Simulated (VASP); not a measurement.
Si20H8Cl3, 31 atoms in the cell. The cell holds a slab with vacuum, 31 atoms: a = 7.679 Å, b = 7.679 Å, c = 21.220 Å, α = 90.00°, β = 90.00°, γ = 90.00°. 

```yaml
Program: VASP 6.6.1
Task: single point
Functional: PBE
Potentials_or_basis: VASP PAW PBE potentials, release 64 (H, Si, Cl)
Cutoff: 400 eV
k_mesh: 1 × 1 × 1
Occupations: fermi-dirac, width 0.02 eV
Spin: no spin polarisation
Dipole_correction: no
Further_INCAR_settings: LREAL = Auto; ALGO = Normal; EDIFF = 1e-06; NBANDS = 76; NELMDL = -8
```

Potentials or basis: VASP PAW PBE potentials, release 64 (H, Si, Cl).

Run with:

```console
$ cat potpaw_PBE.64/H/POTCAR potpaw_PBE.64/Si/POTCAR potpaw_PBE.64/Cl/POTCAR > POTCAR
$ mpirun -np 1 vasp_gam > vasp.out
```

Hardware: 1 thread of Intel Xeon 8481C (shared host).

Task: Estimate the wall time of this run.

Result: It took 3.2 min on 1 thread of Intel Xeon 8481C, on a shared host, peak memory 0.69 GiB. Counts: scf iterations 33, k points 1.
